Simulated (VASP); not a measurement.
Write the native input for VASP 6.6.1 that does the following.

- Task: single point
- Functional: PBE
- Potentials or basis: VASP PAW PBE potentials, release 64 (Mg, Se)
- Cutoff: 600 eV
- k mesh: 7 × 7 × 10
- Occupations: gaussian, width 0.022 eV
- Spin: no spin polarisation
- Dipole correction: no
- Further INCAR settings: ALGO = Normal; EDIFF = 1e-06; NBANDS = 11

The structure of MgSe lies in POSCAR:

```
MgSe
1.0
    4.4902595100      0.0000000000      0.0000000000
   -2.2451297500      3.8886788000      0.0000000000
    0.0000000000      0.0000000000      2.7588116000
Mg Se
1 1
Direct
    0.0000000000      0.0000000000      0.0000000000
    0.6666666700      0.3333333300      0.5000000000
```

These files were run (other wordings do the same):

INCAR

```
PREC = Accurate
ENCUT = 600
EDIFF = 1E-6
ISMEAR = 0
SIGMA = 0.022
LREAL = F
LASPH = T
NELM = 120
ALGO = Normal
ISIF = 2
LWAVE = F
LCHARG = F
GGA = PE
NBANDS = 11
GGA_COMPAT = F
```

KPOINTS

```
regular mesh
0
Gamma
  7 7 10
```

Potentials or basis: VASP PAW PBE potentials, release 64 (Mg, Se).

Launch:

```sh
$ cat potpaw_PBE.64/Mg/POTCAR potpaw_PBE.64/Se/POTCAR > POTCAR
$ mpirun -np 1 vasp_std > vasp.out
```

It gave:

```json
{
 "Pressure": "2.7 GPa",
 "Band gap on the k mesh": "zero (bands 4 and 5 overlap by 2.54 eV)"
}
```

Caveat: the stress differs along the axes, from -2 to 12 GPa.

It took 41 s on 1 thread of Intel Xeon 8259CL (shared host), peak memory 0.19 GiB.
